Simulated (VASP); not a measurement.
ZnGeP2:

```
Zn Ge P
1.0
    -2.72124    2.72124    5.36477
     2.72124   -2.72124    5.36477
     2.72124    2.72124   -5.36477
Zn Ge P
2 2 4
Cartesian
  0.0000 2.7212 2.6824
  0.0000 0.0000 0.0000
  2.7212 0.0000 2.6824
  0.0000 0.0000 5.3648
  1.3606 -1.3358 4.0236
  1.3358 1.3606 6.7060
  1.3855 1.3606 1.3412
  1.3606 4.0570 -1.3412
```

```yaml
Program: VASP 6.6.1
Task: relaxation of cell and atoms
Functional: PBE
Potentials_or_basis: VASP PAW PBE potentials, release 64 (Zn, Ge_d, P)
Cutoff: 500 eV
k_mesh: 6 × 6 × 6
Occupations: fermi-dirac, width 0.02 eV
Spin: no spin polarisation
```

At the start: pressure 2.6 GPa; volume 19.86 Å³/atom.

How do energy, volume and symmetry change on relaxing?

Over 5 steps the energy falls by 5.0 meV/atom and the volume is 20.50 Å³/atom (+3.2 %); space group I-42d (No. 122, to 0.1 Å) before and after.

Step by step:
```
step  energy change (eV)  largest force (eV/Å)  pressure (GPa)  volume (Å³)
   1              0.0000                0.0949            2.58       158.91
   2             -0.0320                0.0293           -1.07       166.37
   3             -0.0402                0.0072            0.00       163.98
   4             -0.0401                0.0056           -0.04       164.08
   5             -0.0402                0.0040            0.00       163.96
```

Final structure:
```
Zn Ge P
1.0
    -2.75011    2.75011    5.41982
     2.75011   -2.75011    5.41982
     2.75011    2.75011   -5.41982
Zn Ge P
2 2 4
Direct
  0.75000 0.25000 0.50000
  0.00000 0.00000 0.00000
  0.25000 0.75000 0.50000
  0.50000 0.50000 0.00000
  0.12893 0.62500 0.00393
  0.87500 0.87107 0.49607
  0.37500 0.37893 0.50393
  0.62107 0.12500 0.99607
```

Run time: the PBE cell relaxation behind this (8 atoms in its input) needed 7.1 min of wall time on one MPI rank of Intel Xeon 6975P-C (Granite Rapids). The command was `mpirun -np 1 vasp_std > vasp.out`. The host was shared with other jobs.
